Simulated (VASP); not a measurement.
# Sb in VASP: single point with revPBE+D3(BJ)

Aim: the single point of Sb with revPBE+D3(BJ).

Everything below comes from runs of VASP 6.6.1. Logs are shortened: lines on timing, memory, paths and dates and some standing lists are left out, and cuts for length are marked.

### 1 The cell of the first run

The cell holds a slab with vacuum, 2 atoms: a = 4.044 Å, b = 4.044 Å, c = 26.600 Å, α = 90.00°, β = 90.00°, γ = 120.00°.

### 2 Single point, revPBE+D3(BJ)

File INCAR:

```
SYSTEM = Sb
PREC     = Accurate       ! precision mode
ENCUT    = 400            ! plane-wave cutoff, eV
EDIFF    = 1E-6           ! SCF threshold, eV
ISMEAR   = 0              ! smearing method
SIGMA    = 0.04           ! smearing width, eV
LREAL    = .False.        ! projectors in reciprocal space
LASPH    = .True.         ! aspherical terms in the spheres
NELM     = 120            ! most SCF steps
ALGO     = Normal         ! electronic algorithm
ISIF     = 2              ! what is computed and relaxed
LWAVE    = .False.        ! write WAVECAR
LCHARG   = .False.        ! write CHGCAR
LDIPOL   = .True.       
IDIPOL   = 3            
DIPOL    = 0.5 0.5 0.318
GGA      = RE             ! functional
IVDW     = 12             ! dispersion correction
NBANDS   = 12             ! bands
GGA_COMPAT= .False.      
NELMDL   = -8
```

File KPOINTS:

```
regular mesh
0
Gamma
  12 12 1
  0 0 0
```

File POSCAR:

```
Sb
1.0
    4.0439145151      0.0000000000      0.0000000000
   -2.0219572575      3.5021327008      0.0000000000
    0.0000000000      0.0000000000     26.6000000000
Sb
2
Direct
    0.3333333333      0.6666666667      0.2866091655
    0.6666666667      0.3333333333      0.3490031188
```

Potentials or basis: VASP PAW PBE potentials, release 64 (Sb).

The run is started by

```sh
$ cat potpaw_PBE.64/Sb/POTCAR > POTCAR
$ mpirun -np 1 vasp_std > vasp.out
```

OUTCAR:

```text
SYSTEM = Sb
   PREC = Accurate
   ENCUT = 400
   EDIFF = 1E-6
   ISMEAR = 0
   LREAL = .False.
   LASPH = .True.
   NELM = 120
   ISIF = 2
   GGA = RE
   IVDW = 12
   NELMDL = -8
 IVDW          = 12

 ion  position               nearest neighbor table
   1  0.333  0.667  0.287-   2 2.86   2 2.86   2 2.86
   2  0.667  0.333  0.349-   1 2.86   1 2.86   1 2.86

  LATTYP: Found a hexagonal cell.
 ALAT       =     4.0439145151
 C/A-ratio  =     6.5777849410

  Lattice vectors:

 A1 = (   4.0439145151,   0.0000000000,   0.0000000000)
 A2 = (  -2.0219572575,   3.5021327008,   0.0000000000)
 A3 = (   0.0000000000,   0.0000000000,  26.6000000000)

Analysis of symmetry for initial positions (statically):
=====================================================================
 Subroutine PRICEL returns:
 Original cell was already a primitive cell.

 Routine SETGRP: Setting up the symmetry group for a
 hexagonal supercell.

 Subroutine GETGRP returns: Found 12 space group operations
 (whereof  6 operations were pure point group operations)
 out of a pool of 24 trial point group operations.

The static configuration has the point symmetry C_3v.
 The point group associated with its full space group is D_3d.

Analysis of symmetry for dynamics (positions and initial velocities):
=====================================================================
 Subroutine PRICEL returns:
 Original cell was already a primitive cell.

 Routine SETGRP: Setting up the symmetry group for a
 hexagonal supercell.

 Subroutine GETGRP returns: Found 12 space group operations
 (whereof  6 operations were pure point group operations)
 out of a pool of 24 trial point group operations.

The dynamic configuration has the point symmetry C_3v.
 The point group associated with its full space group is D_3d.

 Subroutine INISYM returns: Found 12 space group operations
 (whereof  6 operations are pure point group operations),
 and found     1 'primitive' translations

----------------------------------------------------------------------------------------

                                     Primitive cell

  volume of cell :     376.7179

  direct lattice vectors                    reciprocal lattice vectors
     4.043914515  0.000000000  0.000000000     0.247285148  0.142770147  0.000000000
    -2.021957257  3.502132701  0.000000000     0.000000000  0.285540294  0.000000000
     0.000000000  0.000000000 26.600000000     0.000000000  0.000000000  0.037593985

  length of vectors
     4.043914515  4.043914515 26.600000000     0.285540294  0.285540294  0.037593985

[... 94 lines left out ...]
     AMIX_MAG =   1.60;   BMIX_MAG =  1.00
  volume/ion in A,a.u.               =     188.36      1271.11
  Fermi-wavevector in a.u.,A,eV,Ry     =   0.488356  0.922858  3.244869  0.238491
  Thomas-Fermi vector in A             =   1.490122
   LORBIT       =      0    0 simple, 1 ext, 2 COOP (PROOUT), +10 PAW based schemes
   GGA     = RE    functional components
   LHFCALC =     F    Hartree Fock is set to
   AEXX    =    0.0000 exact exchange contribution
   IVDW    =    12    specifies the selected vdW correction
   LEPSILON=     F    determine dielectric tensor
   LRPA    =     F    only Hartree local field effects (RPA)
 non-spin polarized calculation
 Gauss-broadening in eV      SIGMA  =   0.04
  energy-cutoff  :      400.00
  volume of cell :      376.72
 maximum number of plane-waves:      6925
 NGX is ok and might be reduce to    28

 number of electron      10.0000000 magnetization

 dipolmoment           0.000000      0.000000     -0.000006 electrons x Angstroem

 number of electron       9.9999999 magnetization

 dipolmoment           0.000000      0.000000      0.000001 electrons x Angstroem

 Free energy of the ion-electron system (eV)
  ---------------------------------------------------
  ext. energy  EPLUGINS =         0.00000000
  ---------------------------------------------------
  free energy    TOTEN  =        -7.61120280 eV

  energy without entropy =       -7.61120280  energy(sigma->0) =       -7.61120280

 E-fermi :  -2.5721     XC(G=0):  -2.0564

 val. band max:       -2.7443942839   @ k =   0.0000   0.0000   0.0000
 cond. band min:      -1.5852636368   @ k =   0.3333   0.0000   0.0000
 fundamental gap:      1.1591306471
 Fermi energy:        -2.5720973005

 k-point     1 :       0.0000    0.0000    0.0000
  band No.  band energies     occupation
      1     -14.3422      2.00000
      2      -9.2543      2.00000
      3      -3.6179      2.00000
      4      -2.7444      2.00000
      5      -2.7444      2.00000
      6      -1.0240      0.00000
      7       0.0487      0.00000
      8       0.0487      0.00000
      9       1.2693      0.00000
     10       1.5040      0.00000
     11       1.9955      0.00000
     12       2.3022      0.00000
[... 256 lines left out ...]
 k-point    19 :       0.3333    0.3333    0.0000
  band No.  band energies     occupation
      1     -11.3774      2.00000
      2     -11.3774      2.00000
      3      -6.5119      2.00000
      4      -4.7475      2.00000
      5      -4.7475      2.00000
      6      -1.4620      0.00000
      7       0.7376      0.00000
      8       0.7376      0.00000
      9       3.7934      0.00000
     10       4.6277      0.00000
     11       4.6277      0.00000
     12       5.0624      0.00000

------------------------ aborting loop because EDIFF is reached ----------------------------------------

 vacuum level on the upper side and lower side of the slab       (xc-potential included)        -0.008        -0.008

 Edisp (eV)   -0.92926

 E8    (eV) :    -0.6929

  FORCE on cell =-STRESS in cart. coord.  units (eV):
  Direction    XX          YY          ZZ          XY          YZ          ZX
  --------------------------------------------------------------------------------------
  -------------------------------------------------------------------------------------
  Total       0.19164     0.19164     0.24125     0.00000     0.00000    -0.00000
  in kB       0.81506     0.81506     1.02603     0.00000     0.00000    -0.00000
  external pressure =        0.89 kB  Pullay stress =        0.00 kB

 VOLUME and BASIS-vectors are now :
 -----------------------------------------------------------------------------
  energy-cutoff  :      400.00
  volume of cell :      376.72
      direct lattice vectors                 reciprocal lattice vectors
     4.043914515  0.000000000  0.000000000     0.247285148  0.142770147  0.000000000
    -2.021957257  3.502132701  0.000000000     0.000000000  0.285540294  0.000000000
     0.000000000  0.000000000 26.600000000     0.000000000  0.000000000  0.037593985

 POSITION                                       TOTAL-FORCE (eV/Angst)
 -----------------------------------------------------------------------------------
     -0.00000      2.33476      7.62380         0.000000      0.000000     -0.149098
      2.02196      1.16738      9.28348        -0.000000     -0.000000      0.149098
 -----------------------------------------------------------------------------------
    total drift:                                0.000000     -0.000000      0.000001

  FREE ENERGIE OF THE ION-ELECTRON SYSTEM (eV)
  ---------------------------------------------------
  free  energy   TOTEN  =        -8.5404648499 eV

  energy  without entropy=       -8.5404648499  energy(sigma->0) =       -8.54046485

 vacuum level on the upper side and lower side of the slab         1.812         1.812
```

OSZICAR:

```text
N       E                     dE             d eps       ncg     rms          rms(c)
DAV:   1     0.505802179214E+02    0.50580E+02   -0.22240E+03   456   0.415E+02
DAV:   2    -0.345776674063E+01   -0.54038E+02   -0.48857E+02   740   0.799E+01
DAV:   3    -0.757748647560E+01   -0.41197E+01   -0.41051E+01   684   0.281E+01
[... 14 lines left out ...]
DAV:  18    -0.761118621432E+01   -0.28244E-04   -0.23868E-06   600   0.395E-03    0.683E-04
DAV:  19    -0.761119120914E+01   -0.49948E-05   -0.59414E-08   656   0.680E-04    0.274E-04
DAV:  20    -0.761120088307E+01   -0.96739E-05   -0.43639E-07   520   0.147E-03    0.185E-04
DAV:  21    -0.761120247935E+01   -0.15963E-05   -0.68285E-08   552   0.490E-04    0.628E-05
DAV:  22    -0.761120279684E+01   -0.31749E-06   -0.61034E-09   472   0.186E-04
   1 F= -.85404648E+01 E0= -.85404648E+01  d E =-.274337E-11
```

stdout:

```text
POSCAR found type information on POSCAR Sb
 POSCAR found :  1 types and       2 ions
 scaLAPACK will be used
 -----------------------------------------------------------------------------
|                                                                             |
|                                                                             |
|     You enforced a specific xc type in the INCAR file but a different       |
|     I HOPE YOU KNOW WHAT YOU ARE DOING!                                     |
|                                                                             |
 -----------------------------------------------------------------------------

 LDA part: xc-table for (Slater+PW92), standard interpolation
 POSCAR, INCAR and KPOINTS ok, starting setup
 FFT: planning ... GRIDC
 FFT: planning ... GRID_SOFT
 FFT: planning ... GRID
 WAVECAR not read
 entering main loop
```

Run time: 2.2 min. Hardware: 1 thread of Intel Xeon 8481C, shared host; peak memory 0.37 GiB.

What came out:

* Free energy: -8.5405 eV
* Largest force: 0.149 eV/Å
* Band gap on the k mesh: 1.16 eV (least direct gap 1.72 eV)
* Dispersion energy per atom: -0.465 eV

Forces in eV/Å, atoms in the order of the input:
```
Sb   0.000  0.000 -0.149
Sb   0.000  0.000  0.149
```

Levels at points of the mesh, in eV from the valence-band top:
```tsv
k point	band 1	band 2	band 3	band 4	band 5	band 6	band 7	band 8	band 9	band 10
(0.00, 0.00, 0.00)	-11.60	-6.51	-0.87	0.00	0.00	1.72	2.79	2.79	4.01	4.25
(0.50, 0.00, 0.00)	-9.56	-7.93	-3.19	-1.69	-1.65	1.57	2.25	3.49	4.91	6.72
```

Caveat: the PAW data sets were made with another functional, which shifts forces and pressure a little; spin-orbit coupling is left out, which moves the levels of the heavy elements.
